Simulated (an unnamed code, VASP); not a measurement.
# Ca: VASP beside the unnamed code

```
Ca
1.0
     0.00000    2.67145    2.67145
     2.67145    0.00000    2.67145
     2.67145    2.67145    0.00000
Ca
1
Cartesian
  0.0000 0.0000 0.0000
```

Alike in both runs: task single point; functional LDA; k mesh 10 × 10 × 10; no spin polarisation.

```csv
,VASP,unnamed code
version,VASP 6.6.1,unnamed code
potentials or method,"VASP PAW LDA potentials, release 64 (Ca_sv), cutoff 520 eV","plane waves (420 eV) with PAW, scalar-relativistic"
occupations,"methfessel-paxton of order 1, width 0.01 eV","cold, width 0.01 eV"
valence electrons in the cell,10,10
```

```csv
,VASP,unnamed code,unnamed code less VASP
pressure (GPa),-0.1,-0.1,-0.01
```

LDA's correlation is that of Perdew and Zunger in VASP and of Perdew and Wang (1992) in the unnamed code.

Time and hardware:

|  | VASP | unnamed code |
| --- | --- | --- |
| wall time | not given | 0.31 s |
| run on | 1 core | 2 threads |
| processor | Intel Xeon Platinum 8259CL (Skylake/Cascade Lake) | Intel Xeon 6975P-C (Granite Rapids) |
| launch command | `mpirun -np 1 vasp_std > vasp.out` | `dft run input.yaml --threads 2 --pin off --max-ram 5120MiB --backend cpu --events-out ev --progress --plain --runs-dir out` |

Each run was timed once on a host shared with other jobs, which can slow it. A time includes anything else that the run computed. The unnamed code was a development build.
